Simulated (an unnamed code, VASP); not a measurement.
## Two plane-wave programs on TiSi5N6

The input INCAR:

```
SYSTEM = TiSi5N6
  PREC = Accurate
  ENCUT = 600
  EDIFF = 1E-6
  ISMEAR = 0
  SIGMA = 0.1
  LREAL = .False.
  LASPH = .True.
  NELM = 200
  ALGO = Normal
  ISIF = 2
  LWAVE = .False.
  LCHARG = .True.
  ISPIN = 2
  MAGMOM = 1 0 0 0 0 0 0 0 0 0 0 0
  LORBIT = 11
  LMAXMIX = 4
  GGA = PE
  LELF = .True.
  LVHAR = .True.
  NBANDS = 47
  GGA_COMPAT = .False.
```

KPOINTS

```
regular mesh
0
Gamma
  6 6 2
  0 0 0
```

The input POSCAR:

```
TiSi5N6
1.0
    3.2962656700      0.0000000000      0.0000000000
    0.0000000000      3.2962656700      0.0000000000
    0.0000000000      0.0000000000     13.9848708400
Ti Si N
1 5 6
Direct
    0.5000000000      0.5000000000      0.5000000000
    0.0000000000      0.0000000000      0.6666666700
    0.5000000000      0.5000000000      0.8333333300
    0.0000000000      0.0000000000      0.0000000000
    0.5000000000      0.5000000000      0.1666666700
    0.0000000000      0.0000000000      0.3333333300
    0.0000000000      0.0000000000      0.8333333300
    0.5000000000      0.5000000000      0.0000000000
    0.0000000000      0.0000000000      0.1666666700
    0.5000000000      0.5000000000      0.3333333300
    0.0000000000      0.0000000000      0.5000000000
    0.5000000000      0.5000000000      0.6666666700
```

Input for the unnamed code:

```yaml
crystal:
  lattice:
    - [3.29626567, 0.0, 0.0]
    - [0.0, 3.29626567, 0.0]
    - [0.0, 0.0, 13.98487084]
  atoms:
    - { symbol: Ti, position: [0.5, 0.5, 0.5], spin: 1.0 }
    - { symbol: Si, position: [0.0, 0.0, 0.66666667] }
    - { symbol: Si, position: [0.5, 0.5, 0.83333333] }
    - { symbol: Si, position: [0.0, 0.0, 0.0] }
    - { symbol: Si, position: [0.5, 0.5, 0.16666667] }
    - { symbol: Si, position: [0.0, 0.0, 0.33333333] }
    - { symbol: "N", position: [0.0, 0.0, 0.83333333] }
    - { symbol: "N", position: [0.5, 0.5, 0.0] }
    - { symbol: "N", position: [0.0, 0.0, 0.16666667] }
    - { symbol: "N", position: [0.5, 0.5, 0.33333333] }
    - { symbol: "N", position: [0.0, 0.0, 0.5] }
    - { symbol: "N", position: [0.5, 0.5, 0.66666667] }
basis:
  ecutwfc: 420
kpoints:
  mp_grid: { grid: [6, 6, 2] }
hamiltonian:
  xc: pbe
scf:
  occupations: { method: gaussian, width: 0.1 }
  lower_state_search: "off"
output:
  forces: true
  stress: true
  eigenvalues: true
  populations: true
magnetization:
  spin_polarized: true
```

Alike in both runs: task single point; functional PBE; k mesh 6 × 6 × 2; occupations gaussian, width 0.1 eV; collinear spin.

|  | VASP | unnamed code |
| --- | --- | --- |
| version | VASP 6.6.1 | unnamed code |
| potentials or method | VASP PAW PBE potentials, release 64 (Ti_sv, Si, N), cutoff 600 eV | scalar-relativistic, plane waves, PAW |
| valence electrons in the cell | 62 | 62 |

The unnamed code gave:

| Item | Value |
| --- | --- |
| gap on the k mesh at the Fermi level (eV) | none |
| rms of the force components (eV/Å) | 0.087 |
| net moment per atom (μB) | 0.04 |
| size of the moment on the site where the two differ most (μB) | 0.33 |

Q: Estimate VASP's values.

A: gap on the k mesh at the Fermi level (eV): none; rms of the force components (eV/Å): 0.086; net moment per atom (μB): 0.04; size of the moment on the site where the two differ most (μB): 0.38.

Site moments also hang on the region over which each program counts them. Atom by atom the forces differ by 0.002 eV/Å (rms over components). A gap of «none» marks a metal or a gap that the smearing closes.

Time and hardware:

|  | unnamed code | VASP |
| --- | --- | --- |
| wall time | 73 s | not given |
| run on | 1 thread | 1 core |
| processor | Intel Xeon at 2.5 GHz (Skylake/Cascade Lake) | Intel Xeon 8259CL |
| launch command | `dft run input.yaml --threads 1 --pin off --max-ram 2560MiB --backend cpu --events-out ev --progress --plain --runs-dir out` | `mpirun -np 1 vasp_std > vasp.out` |

Each run was timed once on a shared host, so it is rough. A time includes anything else that the run computed. The unnamed code was a development build.
